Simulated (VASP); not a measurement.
Set up this calculation in VASP 6.6.1, as the native input.

```
Task                   : single point
Functional             : LDA
Potentials or basis    : VASP PAW LDA potentials, release 64 (O)
Cutoff                 : 520 eV
k mesh                 : 1 × 1 × 1
Occupations            : fermi-dirac, width 0.01 eV
Spin                   : collinear spin, ferromagnetic start
Starting moments       : [0.552, 0.552] μB
Dipole correction      : no
Further INCAR settings : ALGO = Normal; EDIFF = 1e-06; NBANDS = 17; NELMDL = -8
```

The structure of O2 lies in POSCAR:

```
O
1.0
   12.0000000000      0.0000000000      0.0000000000
    0.0000000000     12.3000000000      0.0000000000
    0.0000000000      0.0000000000     12.6000000000
O
2
Direct
    0.5000000000      0.5000000000      0.4523624168
    0.5000000000      0.5000000000      0.5476375832
```

One way to write it, as run:

INCAR

```
PREC = Accurate
ENCUT = 520
EDIFF = 1E-6
ISMEAR = -1
SIGMA = 0.01
LREAL = F
LASPH = T
NELM = 200
ALGO = Normal
ISIF = 2
LWAVE = F
LCHARG = F
ISPIN = 2
MAGMOM = 0.552 0.552
LORBIT = 11
NBANDS = 17
GGA_COMPAT = F
NELMDL = -8
```

KPOINTS

```
Automatic mesh
0
Gamma
  1 1 1
```

Potentials or basis: VASP PAW LDA potentials, release 64 (O).

Run with:

```console
$ cat potpaw_LDA.64/O/POTCAR > POTCAR
$ mpirun -np 1 vasp_gam > vasp.out
```

It gave:

| Quantity | Value |
| --- | --- |
| Largest force | 1.726 eV/Å |
| Gap between the frontier levels | 1.97 eV |
| Net moment | 2.00 μB per cell |
| Site moments | O +0.80 μB |
| Valence electrons inside the program's atomic spheres | O 4.92 |

Caveat: the standard files for N, O and F lose accuracy on very short bonds.

Wall time 4.5 min on 1 thread of Intel Xeon 8481C (shared host), peak memory 1 GiB.
